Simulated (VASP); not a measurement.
Fe: single point with PBEsol

Crystal: Fe.

```
Fe
1.0
    -1.44300    1.44300    1.44300
     1.44300   -1.44300    1.44300
     1.44300    1.44300   -1.44300
Fe
1
Direct
  0.00000 0.00000 0.00000
```

| Quantity | Value |
| --- | --- |
| Program | VASP 6.6.1 |
| Task | single point |
| Functional | PBEsol |
| Potentials or basis | VASP PAW PBE potentials, release 64 (Fe) |
| Cutoff | 600 eV |
| k mesh | 14 × 14 × 14 |
| Occupations | fermi-dirac, width 0.1 eV |
| Spin | collinear spin, ferromagnetic start |
| Starting moments | [3.65] μB |
| Fixed moment | 3.5 μB |

The pressure is 18.6 GPa, the net moment is 3.50 μB per cell and the site moments are Fe +3.38 μB. The valence electrons inside the program's atomic spheres are Fe 7.14.

Run time: 40 s on 1 thread of Intel Xeon 8481C, on a shared host, peak memory 0.16 GiB.

Caveat: the cell stands under pressure; the PAW data sets were made with another functional, which shifts forces and pressure a little; the total moment is fixed, so each spin has its own Fermi level and the state may be an excited one.
